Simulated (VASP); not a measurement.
# H14SO6 in VASP: single point with LDA

Aim: the single point of H14SO6 with LDA.

Program: VASP 6.6.1. These are calculated values, not measurements. Logs are shortened: lines on timing, memory, paths and dates and some standing lists are left out, and cuts for length are marked.

## (1) The cell of the first run

The cell holds a disordered packing, 21 atoms: a = 6.214 Å, b = 6.214 Å, c = 6.214 Å, α = 90.00°, β = 90.00°, γ = 90.00°.

## (2) Single point, LDA

File INCAR:

```
  PREC = Accurate
  ENCUT = 1000
  EDIFF = 1E-6
  ISMEAR = -1
  SIGMA = 0.05
  LREAL = Auto
  LASPH = T
  NELM = 120
  ALGO = Normal
  ISIF = 2
  LWAVE = F
  LCHARG = F
  GGA = CA
  NBANDS = 44
  GGA_COMPAT = F
```

File KPOINTS:

```
regular mesh
0
Gamma
  1 1 1
```

File POSCAR:

```
H14SO6
1.0
    6.2144650000      0.0000000000      0.0000000000
    0.0000000000      6.2144650000      0.0000000000
    0.0000000000      0.0000000000      6.2144650000
O H S
6 14 1
Direct
    0.7976390566      0.8861744334      0.9141253511
    0.5978632111      0.7075910798      0.2211775269
    0.8354701491      0.6187016903      0.5751581190
    0.2666359856      0.7650698813      0.5256285135
    0.4276635237      0.0823401532      0.7716673921
    0.4856572529      0.4072434232      0.4962615446
    0.7122254289      0.7865359287      1.0197016155
    0.9352534772      0.9283824110      0.9811142230
    0.6709990321      0.7418176786      0.3543346048
    0.5496531077      0.5604987718      0.2493215426
    0.9870197998      0.5683031444      0.5536277057
    0.8406194258      0.7177609014      0.7019268754
    0.3067520696      0.8414561833      0.3923748867
    0.3131564825      0.8793999162      0.6385585887
    0.4488399243      0.2000172179      0.6595257999
    0.5799372915      0.0372196158      0.8277623255
    0.6289680608      0.4743127526      0.5276077667
    0.3989402145      0.5436831650      0.5125300408
    0.3029544780      0.2326507592      0.3408982109
    0.2902582925      0.1295525842      0.0244107900
    0.1426510568      0.1761374471      0.1989712711
```

Potentials or basis: VASP PAW LDA potentials, release 64 (O_h, H_h, S).

Run with:

```bash
$ cat potpaw_LDA.64/O_h/POTCAR potpaw_LDA.64/H_h/POTCAR potpaw_LDA.64/S/POTCAR > POTCAR
$ mpirun -np 1 vasp_gam > vasp.out
```

OUTCAR:

```text
PREC = Accurate
   ENCUT = 1000
   EDIFF = 1E-6
   ISMEAR = -1
   LREAL = Auto
   LASPH = T
   NELM = 120
   ISIF = 2
   GGA = CA

 ion  position               nearest neighbor table
   1  0.798  0.886  0.914-   8 0.99   7 1.05
   2  0.598  0.708  0.221-   9 0.97  10 0.98
   3  0.835  0.619  0.575-  12 1.00  11 1.00
   4  0.267  0.765  0.526-  13 0.99  14 1.04
   5  0.428  0.082  0.772-  15 1.02  16 1.05
   6  0.486  0.407  0.496-  17 1.00  18 1.01
   7  0.712  0.787  0.020-   1 1.05
   8  0.935  0.928  0.981-   1 0.99
   9  0.671  0.742  0.354-   2 0.97
  10  0.550  0.560  0.249-   2 0.98
  11  0.987  0.568  0.554-   3 1.00
  12  0.841  0.718  0.702-   3 1.00
  13  0.307  0.841  0.392-   4 0.99
  14  0.313  0.879  0.639-   4 1.04
  15  0.449  0.200  0.660-   5 1.02
  16  0.580  0.037  0.828-   5 1.05
  17  0.629  0.474  0.528-   6 1.00
  18  0.399  0.544  0.513-   6 1.01
  19  0.303  0.233  0.341-  21 1.38
  20  0.290  0.130  0.024-  21 1.45
  21  0.143  0.176  0.199-  19 1.38  20 1.45

  LATTYP: Found a simple cubic cell.
 ALAT       =     6.2144650000

  Lattice vectors:

 A1 = (   6.2144650000,   0.0000000000,   0.0000000000)
 A2 = (   0.0000000000,   6.2144650000,   0.0000000000)
 A3 = (   0.0000000000,   0.0000000000,   6.2144650000)

Analysis of symmetry for initial positions (statically):
=====================================================================
 Subroutine PRICEL returns:
 Original cell was already a primitive cell.

 Routine SETGRP: Setting up the symmetry group for a
 simple cubic supercell.

 Subroutine GETGRP returns: Found  1 space group operations
 (whereof  1 operations were pure point group operations)
 out of a pool of 48 trial point group operations.

The static configuration has the point symmetry C_1 .

Analysis of symmetry for dynamics (positions and initial velocities):
=====================================================================
 Subroutine PRICEL returns:
 Original cell was already a primitive cell.

 Routine SETGRP: Setting up the symmetry group for a
 simple cubic supercell.

 Subroutine GETGRP returns: Found  1 space group operations
 (whereof  1 operations were pure point group operations)
 out of a pool of 48 trial point group operations.

The dynamic configuration has the point symmetry C_1 .

 Subroutine INISYM returns: Found  1 space group operations
 (whereof  1 operations are pure point group operations),
 and found     1 'primitive' translations

----------------------------------------------------------------------------------------

                                     Primitive cell

  volume of cell :     240.0000

  direct lattice vectors                    reciprocal lattice vectors
     6.214465000  0.000000000  0.000000000     0.160914898  0.000000000  0.000000000
     0.000000000  6.214465000  0.000000000     0.000000000  0.160914898  0.000000000
     0.000000000  0.000000000  6.214465000     0.000000000  0.000000000  0.160914898

  length of vectors
     6.214465000  6.214465000  6.214465000     0.160914898  0.160914898  0.160914898

  position of ions in fractional coordinates (direct lattice)
     0.797639057  0.886174433  0.914125351
     0.597863211  0.707591080  0.221177527
     0.835470149  0.618701690  0.575158119
     0.266635986  0.765069881  0.525628514
     0.427663524  0.082340153  0.771667392
     0.485657253  0.407243423  0.496261545
[... 13 lines left out ...]
     0.290258292  0.129552584  0.024410790
     0.142651057  0.176137447  0.198971271

  ion indices of the primitive-cell ions
   primitive index   ion index
                 1           1
                 2           2
                 3           3
                 4           4
                 5           5
                 6           6
[... 13 lines left out ...]
                20          20
                21          21

----------------------------------------------------------------------------------------

 KPOINTS: regular mesh

Automatic generation of k-mesh.
 Grid dimensions read from file:
 generate k-points for:    1    1    1

 Generating k-lattice:

  Cartesian coordinates                     Fractional coordinates (reciprocal lattice)
     0.160914898  0.000000000  0.000000000     1.000000000  0.000000000  0.000000000
     0.000000000  0.160914898  0.000000000     0.000000000  1.000000000  0.000000000
     0.000000000  0.000000000  0.160914898     0.000000000  0.000000000  1.000000000

  Length of vectors
     0.160914898  0.160914898  0.160914898

  Shift w.r.t. Gamma in fractional coordinates (k-lattice)
     0.000000000  0.000000000  0.000000000

 Subroutine IBZKPT returns following result:
 ===========================================

 Found      1 irreducible k-points:

 Following reciprocal coordinates:
            Coordinates               Weight
  0.000000  0.000000  0.000000      1.000000
   k-points           NKPTS =      1   k-points in BZ     NKDIM =      1   number of bands    NBANDS=     44
   number of dos      NEDOS =    301   number of ions     NIONS =     21
   total plane-waves  NPLWV = 262144
   dimension x,y,z NGX =    64 NGY =   64 NGZ =   64
   dimension x,y,z NGXF=   128 NGYF=  128 NGZF=  128
   ions per type =               6  14   1
   NGX,Y,Z   is equivalent  to a cutoff of  17.12, 17.12, 17.12 a.u.
   NGXF,Y,Z  is equivalent  to a cutoff of  34.24, 34.24, 34.24 a.u.
 SYSTEM =  unknown system
   PREC   = accura    normal or accurate (medium, high low for compatibility)
   ISTART =      0    job   : 0-new  1-cont  2-samecut
   ICHARG =      2    charge: 1-file 2-atom 10-const
   ISPIN  =      1    spin polarized calculation?
   LNONCOLLINEAR =      F non collinear calculations
   LSORBIT =      F    spin-orbit coupling
   LASPH  =      T    aspherical Exc in radial PAW
   ENCUT  = 1000.0 eV  73.50 Ry    8.57 a.u.  16.02 16.02 16.02*2*pi/ulx,y,z
   NELM   =    120;   NELMIN=  2; NELMDL= -5     # of ELM steps
   EDIFF  = 0.1E-05   stopping-criterion for ELM
   LREAL  =      T    real-space projection
   EDIFFG = 0.1E-04   stopping-criterion for IOM
   NSW    =      0    number of steps for IOM
   IBRION =     -1    ionic relax: 0-MD 1-quasi-New 2-CG
   NFREE  =      0    steps in history (QN), initial steepest desc. (CG)
   ISIF   =      2    stress and relaxation
   ISYM   =      2    0-nonsym 1-usesym 2-fastsym
   POTIM  = 0.5000    time-step for ionic-motion
   TEBEG  =    0.0;   TEEND  =   0.0 temperature during run
   PSTRESS=    0.0 pullay stress
   NELECT =      56.0000    total number of electrons
   NUPDOWN=      -1.0000    fix difference up-down
   EMIN   =  10.00;   EMAX   =-10.00  energy-range for DOS
   EFERMI =   0.00;   METHOD = LEGACY
   ISMEAR =    -1;   SIGMA  =   0.05  broadening in eV -4-tet -1-fermi 0-gaus
   EFERMI_NEDOS =   21; number of points for ismear=-14 and -15
   IALGO  =     38    algorithm
   IMIX   =      4    mixing-type and parameters
     AMIX     =   0.40;   BMIX     =  1.00
     AMIX_MAG =   1.60;   BMIX_MAG =  1.00
  volume/ion in A,a.u.               =      11.43        77.12
  Fermi-wavevector in a.u.,A,eV,Ry     =   1.007861  1.904580 13.820564  1.015783
  Thomas-Fermi vector in A             =   2.140692
   LORBIT       =      0    0 simple, 1 ext, 2 COOP (PROOUT), +10 PAW based schemes
   GGA     = CA    functional components
   LHFCALC =     F    Hartree Fock is set to
   AEXX    =    0.0000 exact exchange contribution
   IVDW    =     0    specifies the selected vdW correction
   LEPSILON=     F    determine dielectric tensor
   LRPA    =     F    only Hartree local field effects (RPA)
 non-spin polarized calculation
  energy-cutoff  :     1000.00
  volume of cell :      240.00
 maximum number of plane-waves:      8539
   NGX = 33   NGY = 33   NGZ = 33

 number of electron      55.9999999 magnetization

 Free energy of the ion-electron system (eV)
  ---------------------------------------------------
  ext. energy  EPLUGINS =         0.00000000
  ---------------------------------------------------
  free energy    TOTEN  =      -105.60249267 eV

  energy without entropy =     -105.60249267  energy(sigma->0) =     -105.60249267

 E-fermi :  -1.2202     XC(G=0):  -6.9948

 val. band max:       -2.4667083889   @ k =   0.0000   0.0000   0.0000
 cond. band min:       1.1911198760   @ k =   0.0000   0.0000   0.0000
 fundamental gap:      3.6578282649
 Fermi energy:        -1.2202328761

 k-point     1 :       0.0000    0.0000    0.0000
  band No.  band energies     occupation
      1     -22.6394      2.00000
      2     -21.7718      2.00000
      3     -21.6196      2.00000
      4     -21.4351      2.00000
      5     -21.1430      2.00000
      6     -20.8539      2.00000
[... 32 lines left out ...]
     39       6.9308      0.00000
     40       7.3289      0.00000
 [bands above 40 left out]

------------------------ aborting loop because EDIFF is reached ----------------------------------------

  FORCE on cell =-STRESS in cart. coord.  units (eV):
  Direction    XX          YY          ZZ          XY          YZ          ZX
  --------------------------------------------------------------------------------------
  -------------------------------------------------------------------------------------
  Total       -2.5559562     -1.6065399     -1.1141765      0.6841668     -0.7915842      0.2748437
  in kB      -17.0628963    -10.7248412     -7.4379516      4.5673188     -5.2844093      1.8347846
  external PRESSURE =     -11.7418964 kB  Pullay stress =       0.0000000 kB

 VOLUME and BASIS-vectors are now :
 -----------------------------------------------------------------------------
  energy-cutoff  :     1000.00
  volume of cell :      240.00
      direct lattice vectors                 reciprocal lattice vectors
     6.214465000  0.000000000  0.000000000     0.160914898  0.000000000  0.000000000
     0.000000000  6.214465000  0.000000000     0.000000000  0.160914898  0.000000000
     0.000000000  0.000000000  6.214465000     0.000000000  0.000000000  0.160914898

 POSITION                                       TOTAL-FORCE (eV/Angst)
 -----------------------------------------------------------------------------------
      4.95690      5.50710      5.68080        -0.378035     -0.503118     -0.417554
      3.71540      4.39730      1.37450        -0.561330      0.345415     -1.236724
      5.19200      3.84490      3.57430         0.771315     -0.504118     -0.185008
      1.65700      4.75450      3.26650         0.417636      0.657096      0.731687
      2.65770      0.51170      4.79550         1.266890     -0.556066      0.307996
      3.01810      2.53080      3.08400        -0.039584     -0.193999     -0.093887
[... 13 lines left out ...]
      1.80380      0.80510      0.15170        -0.655120      0.421065      0.611231
      0.88650      1.09460      1.23650         0.707882     -0.349449     -0.786981
 -----------------------------------------------------------------------------------
    total drift:                               -0.000862     -0.000639     -0.000960

  FREE ENERGIE OF THE ION-ELECTRON SYSTEM (eV)
  ---------------------------------------------------
  free  energy   TOTEN  =      -105.6024926700 eV

  energy  without entropy=     -105.6024926700  energy(sigma->0) =     -105.60249267
```

Run time: 34 s. Hardware: 1 thread of AMD EPYC 7R13 (Zen 3), shared host; peak memory 0.37 GiB.

What came out:

```yaml
Free_energy: -105.6025 eV
Pressure: -1.2 GPa
Largest_force: 1.417 eV/Å
```

Forces in eV/Å, atoms in the order of the input:
```
O   -0.378 -0.503 -0.418
O   -0.561  0.345 -1.237
O    0.771 -0.504 -0.185
O    0.418  0.657  0.732
O    1.267 -0.556  0.308
O   -0.040 -0.194 -0.094
H    0.641  0.655  0.246
H   -0.418 -0.041  0.192
H    0.960  0.193  0.678
H   -0.207 -0.499 -0.090
H   -0.884  0.721 -0.065
H   -0.088  0.270  0.344
H   -0.331 -0.189 -0.215
H   -0.064 -0.555 -0.393
H    0.080  0.084  0.454
H   -1.160  0.284 -0.554
H    0.850 -0.436  0.471
H   -0.857  0.227  0.280
H   -0.052 -0.030 -0.278
H   -0.655  0.421  0.611
S    0.708 -0.349 -0.787
```

Caveat: the k points lie up to 1.01 Å⁻¹ apart, too coarse for converged energies, forces and pressures; the atoms stand as in a frame of molecular dynamics.
